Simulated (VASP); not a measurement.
# TbBOs (P4/mmm) in VASP: a series of runs, part 2 of 2

VASP 6.6.1. The steps go on from the part before.

## (4) Single point, PBE

This run uses another cell than the first one, of 15.86 Å³/atom.

INCAR

```
ALGO = Normal ; EDIFF = 1E-6
ENCUT = 600 ; GGA = PE
GGA_COMPAT = False ; ISIF = 2
ISMEAR = 0 ; LASPH = True
LCHARG = False ; LMAXMIX = 6
LREAL = False ; LWAVE = False
NBANDS = 17 ; NELM = 200
PREC = Accurate ; SIGMA = 0.1
```

KPOINTS

```
k-points
0
Gamma
  6 6 4
```

POSCAR

```
TbBOs
1.0
    3.0257849957      0.0000000000      0.0000000000
    0.0000000000      3.0257849957      0.0000000000
    0.0000000000      0.0000000000      5.1960017955
Tb B Os
1 1 1
Direct
    0.5000000000      0.5000000000      0.0000000000
    0.5000000000      0.5000000000      0.5000000000
    0.0000000000      0.0000000000      0.5000000000
```

Potentials or basis: VASP PAW PBE potentials, release 64 (Tb_3, B, Os), 4f in core.

Launch:

```
$ cat potpaw_PBE.64/Tb_3/POTCAR potpaw_PBE.64/B/POTCAR potpaw_PBE.64/Os/POTCAR > POTCAR
$ mpirun -np 1 vasp_std > vasp.out
```

OUTCAR:

```text
EDIFF = 1E-6
   ENCUT = 600
   GGA = PE
   ISIF = 2
   ISMEAR = 0
   LASPH = True
   LREAL = False
   NELM = 200
   PREC = Accurate

 ion  position               nearest neighbor table
   1  0.500  0.500  0.000-   2 2.60   2 2.60   3 3.37   3 3.37   3 3.37   3 3.37   3 3.37   3 3.37
                             3 3.37   3 3.37
   2  0.500  0.500  0.500-   3 2.14   3 2.14   3 2.14   3 2.14   1 2.60   1 2.60
   3  0.000  0.000  0.500-   2 2.14   2 2.14   2 2.14   2 2.14   1 3.37   1 3.37   1 3.37   1 3.37
                             1 3.37   1 3.37   1 3.37   1 3.37

  LATTYP: Found a simple tetragonal cell.
 ALAT       =     3.0257849957
 C/A-ratio  =     1.7172409153

  Lattice vectors:

 A1 = (   3.0257849957,   0.0000000000,   0.0000000000)
 A2 = (   0.0000000000,   3.0257849957,   0.0000000000)
 A3 = (   0.0000000000,   0.0000000000,   5.1960017955)

Analysis of symmetry for initial positions (statically):
=====================================================================
 Subroutine PRICEL returns:
 Original cell was already a primitive cell.

 Routine SETGRP: Setting up the symmetry group for a
 simple tetragonal supercell.

 Subroutine GETGRP returns: Found 16 space group operations
 (whereof 16 operations were pure point group operations)
 out of a pool of 16 trial point group operations.

The static configuration has the point symmetry D_4h.

Analysis of symmetry for dynamics (positions and initial velocities):
=====================================================================
 Subroutine PRICEL returns:
 Original cell was already a primitive cell.

 Routine SETGRP: Setting up the symmetry group for a
 simple tetragonal supercell.

 Subroutine GETGRP returns: Found 16 space group operations
 (whereof 16 operations were pure point group operations)
 out of a pool of 16 trial point group operations.

[... 112 lines left out ...]
   PSTRESS=    0.0 pullay stress
   NELECT =      20.0000    total number of electrons
   NUPDOWN=      -1.0000    fix difference up-down
   EMIN   =  10.00;   EMAX   =-10.00  energy-range for DOS
   EFERMI =   0.00;   METHOD = LEGACY
   ISMEAR =     0;   SIGMA  =   0.10  broadening in eV -4-tet -1-fermi 0-gaus
   EFERMI_NEDOS =   21; number of points for ismear=-14 and -15
   IALGO  =     38    algorithm
   IMIX   =      4    mixing-type and parameters
     AMIX     =   0.40;   BMIX     =  1.00
     AMIX_MAG =   1.60;   BMIX_MAG =  1.00
  volume/ion in A,a.u.               =      15.86       107.01
  Fermi-wavevector in a.u.,A,eV,Ry     =   1.226412  2.317582 20.464334  1.504086
  Thomas-Fermi vector in A             =   2.361414
   LORBIT       =      0    0 simple, 1 ext, 2 COOP (PROOUT), +10 PAW based schemes
   GGA     = PE    functional components
   LHFCALC =     F    Hartree Fock is set to
   AEXX    =    0.0000 exact exchange contribution
   IVDW    =     0    specifies the selected vdW correction
   LEPSILON=     F    determine dielectric tensor
   LRPA    =     F    only Hartree local field effects (RPA)
 non-spin polarized calculation
 Gauss-broadening in eV      SIGMA  =   0.10
  energy-cutoff  :      600.00
  volume of cell :       47.57
 maximum number of plane-waves:      1624
   NGX = 13   NGY = 13   NGZ = 21

 number of electron      19.9999999 magnetization

 Free energy of the ion-electron system (eV)
  ---------------------------------------------------
  ext. energy  EPLUGINS =         0.00000000
  ---------------------------------------------------
  free energy    TOTEN  =       -22.65410455 eV

  energy without entropy =      -22.64342708  energy(sigma->0) =      -22.64876582

 E-fermi :   6.1337     XC(G=0): -11.8816

 val. band max:        6.0412478658   @ k =   0.5000   0.0000   0.5000
 cond. band min:       6.1393649500   @ k =   0.5000   0.5000   0.2500
 fundamental gap:      0.0981170843
 Fermi energy:         6.1337049496

 k-point     1 :       0.0000    0.0000    0.0000
  band No.  band energies     occupation
      1     -16.2989      2.00000
      2     -15.4814      2.00000
      3     -15.4814      2.00000
      4      -5.4476      2.00000
      5       0.9794      2.00000
      6       1.6562      2.00000
[... 457 lines left out ...]
      4      -1.9199      2.00000
      5      -0.5095      2.00000
      6       0.3405      2.00000
[... 9 lines left out ...]
     16      12.3028      0.00000
     17      14.4123      0.00000

 [... further k-points ...]
[... 5 lines left out ...]
  --------------------------------------------------------------------------------------
  -------------------------------------------------------------------------------------
  Total        0.2430550      0.2430550      0.2103635      0.0000000      0.0000000      0.0000000
  in kB        8.1859604      8.1859604      7.0849290      0.0000000      0.0000000      0.0000000
  external PRESSURE =       7.8189499 kB  Pullay stress =       0.0000000 kB

 VOLUME and BASIS-vectors are now :
 -----------------------------------------------------------------------------
  energy-cutoff  :      600.00
  volume of cell :       47.57
      direct lattice vectors                 reciprocal lattice vectors
     3.025784996  0.000000000  0.000000000     0.330492749  0.000000000  0.000000000
     0.000000000  3.025784996  0.000000000     0.000000000  0.330492749  0.000000000
     0.000000000  0.000000000  5.196001795     0.000000000  0.000000000  0.192455669

 POSITION                                       TOTAL-FORCE (eV/Angst)
 -----------------------------------------------------------------------------------
      1.51289      1.51289      0.00000         0.000000      0.000000      0.000000
      1.51289      1.51289      2.59800         0.000000      0.000000      0.000000
      0.00000      0.00000      2.59800         0.000000      0.000000      0.000000
 -----------------------------------------------------------------------------------
    total drift:                                0.000000     -0.000000     -0.000000

  FREE ENERGIE OF THE ION-ELECTRON SYSTEM (eV)
  ---------------------------------------------------
  free  energy   TOTEN  =       -22.6541045491 eV

  energy  without entropy=      -22.6434270818  energy(sigma->0) =      -22.64876582
```

OSZICAR:

```text
N       E                     dE             d eps       ncg     rms          rms(c)
DAV:   1     0.930073696638E+02    0.93007E+02   -0.10238E+04  1020   0.123E+03
DAV:   2    -0.185747309860E+02   -0.11158E+03   -0.10620E+03  1043   0.319E+02
DAV:   3    -0.252546104567E+02   -0.66799E+01   -0.64869E+01  1396   0.571E+01
DAV:   4    -0.253588278287E+02   -0.10422E+00   -0.10367E+00  1130   0.724E+00
DAV:   5    -0.253602461108E+02   -0.14183E-02   -0.14170E-02  1358   0.785E-01    0.380E+01
DAV:   6    -0.249910146641E+02    0.36923E+00   -0.46090E+01  1445   0.284E+01    0.108E+01
DAV:   7    -0.231991077763E+02    0.17919E+01   -0.27199E+01  1446   0.222E+01    0.153E+01
DAV:   8    -0.227495793143E+02    0.44953E+00   -0.13651E+00  1275   0.540E+00    0.652E+00
DAV:   9    -0.226573632941E+02    0.92216E-01   -0.29913E-01  1436   0.272E+00    0.127E+00
DAV:  10    -0.226544284656E+02    0.29348E-02   -0.14211E-02  1227   0.704E-01    0.477E-01
DAV:  11    -0.226541877762E+02    0.24069E-03   -0.16525E-03  1305   0.212E-01    0.139E-01
DAV:  12    -0.226541124469E+02    0.75329E-04   -0.30245E-04  1272   0.937E-02    0.497E-02
DAV:  13    -0.226541100095E+02    0.24374E-05   -0.22299E-05  1191   0.277E-02    0.302E-02
DAV:  14    -0.226541046088E+02    0.54007E-05   -0.12834E-05  1289   0.184E-02    0.567E-03
DAV:  15    -0.226541045491E+02    0.59704E-07   -0.54272E-07   544   0.467E-03
   1 F= -.22654105E+02 E0= -.22648766E+02  d E =-.106775E-01
```

Run time: 14 s. Hardware: 1 thread of Intel Xeon 6975P-C (Granite Rapids), shared host; peak memory 0.19 GiB.

Results:

* Free energy: -22.6541 eV
* Pressure: 0.8 GPa
* Band gap on the k mesh: zero (bands 10 and 11 overlap by 2.57 eV)

Levels at points of the mesh, in eV from the Fermi level:
```tsv
k point	band 6	band 7	band 8	band 9	band 10	band 11	band 12	band 13	band 14	band 15
(0.00, 0.00, 0.00)	-4.48	-2.28	-1.50	-1.26	-1.26	-0.35	0.05	1.30	1.30	5.89
(0.50, 0.00, 0.00)	-5.44	-4.66	-2.11	-1.45	-0.69	-0.26	0.61	3.81	4.43	5.68
(0.50, 0.50, 0.00)	-3.86	-3.55	-2.70	-2.70	0.62	0.79	0.85	3.25	3.25	3.49
(0.00, 0.00, 0.50)	-5.04	-2.28	-1.92	-1.50	-1.03	-1.03	-0.57	0.85	0.85	6.20
(0.50, 0.00, 0.50)	-5.79	-5.50	-2.92	-0.83	-0.09	0.46	1.40	2.86	4.28	4.71
(0.50, 0.50, 0.50)	-3.38	-3.10	-3.10	-2.27	-1.62	-1.27	0.62	2.79	2.79	3.56
```

Caveat: spin-orbit coupling is left out, which moves the levels of the heavy elements; the 4f electrons are frozen in the core, so they carry no moment and show no levels.

## (5) Summary

| cell | k mesh | gap on the mesh (eV) | pressure (GPa) |
| --- | --- | --- | --- |
| a = 3.982, b = 3.982, c = 2.279 Å, 3 atoms | 4 × 4 × 8 | none | 388.9 |
| a = 3.036, b = 3.036, c = 5.127 Å, 3 atoms | 4 × 4 × 8 | none | 0.8 |
| a = 3.026, b = 3.026, c = 5.196 Å, 3 atoms | 6 × 6 × 4 | none | 0.8 |

Alike in all rows: task single point; level PBE; potentials or basis VASP PAW PBE potentials, release 64 (Tb_3, B, Os), 4f in core; no spin polarisation; cutoff (eV) 600; smearing gaussian 0.1 eV.

Caveats: some runs use coarse meshes; spin-orbit coupling is left out, which moves the levels of the heavy elements; the 4f electrons are frozen in the core, so they carry no moment and show no levels; atoms lie so close that the PAW spheres overlap strongly, which falsifies energies and pressures (at least some runs).

Total energies depend on the potentials used, so only differences within one code and one set of settings carry meaning.

The gap in the log of VASP goes by the Fermi energy; the results here count the filled bands.